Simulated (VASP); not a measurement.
Runs of VASP 6.6.1 on KCl. The structure is hexagonal, space group P6_3/mmc (No. 194). The conventional cell has a = 4.340 Å, b = 4.340 Å, c = 7.636 Å, α = 90.00°, β = 90.00°, γ = 120.00°. K (site symmetry -3m) has 6 Cl at 3.15 Å and 2 K at 3.82 Å within 4.1 Å. Cl (site symmetry -6m2) has 6 K at 3.15 Å within 4.1 Å. 

| level | potentials or basis | k mesh | cutoff (eV) | gap on the mesh (eV) | pressure (GPa) |
| --- | --- | --- | --- | --- | --- |
| PBE | VASP PAW PBE potentials, release 64 (K_sv, Cl) | 3 × 3 × 2 | 500 | 5.12 | 0.8 |
| PBEsol | VASP PAW PBE potentials, release 64 (K_sv, Cl) | 3 × 3 × 2 | 500 | (a) | (b) |
| LDA | VASP PAW LDA potentials, release 64 (K_sv, Cl) | 3 × 3 × 2 | 500 | 4.68 | -1.9 |
| r2SCAN | VASP PAW PBE potentials, release 64 (K_sv, Cl) | 6 × 6 × 2 | 550 | 5.77 | 0.0 |

Alike in all rows: task single point; no spin polarisation; cell as given; smearing gaussian 0.01 eV.

Q: Fill in the values left out.

A: (a) 4.96; (b) -0.3.

Caveats: some runs use coarse meshes; the PAW data sets were made with another functional, which shifts forces and pressure a little (at least some runs).

Wall times with 4 atoms in the input: LDA single point, 15 s; PBE single point, 22 s; PBEsol single point, 22 s; r2SCAN single point, 5.7 min. They ran on one MPI rank of AMD EPYC 7R43 (Zen 3). Launch command: `mpirun -np 1 vasp_std > vasp.out`. Each time covers all that its run computed. The hosts were shared with other jobs, which can slow a run.
